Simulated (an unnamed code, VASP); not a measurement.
# CsCl: VASP beside the unnamed code

```xyz
2
Lattice="0.0000 3.5390 3.5390 3.5390 0.0000 3.5390 3.5390 3.5390 0.0000" Properties=species:S:1:pos:R:3 pbc="T T T"
Cs    0.0000    0.0000    0.0000
Cl    3.5390    3.5390    3.5390
```

Change from the starting cell: volume scaled by 1.025.

Alike in both runs: task single point; functional PBE; k mesh 6 × 6 × 6; occupations fermi-dirac, width 0.02 eV; no spin polarisation.

```csv
,VASP,unnamed code
version,VASP 6.6.1,unnamed code
potentials or method,"VASP PAW PBE potentials, release 64 (Cs_sv, Cl), cutoff 500 eV","all-electron LAPW, scalar-relativistic"
```

```csv
,VASP,unnamed code,unnamed code less VASP
gap on the k mesh at the Fermi level (eV),4.83,4.84,+0.008
pressure (GPa),0.0,0.0,0.00
```

The unnamed code ran all-electron here, and VASP with PAW potentials.

Neither program's run includes spin-orbit coupling.
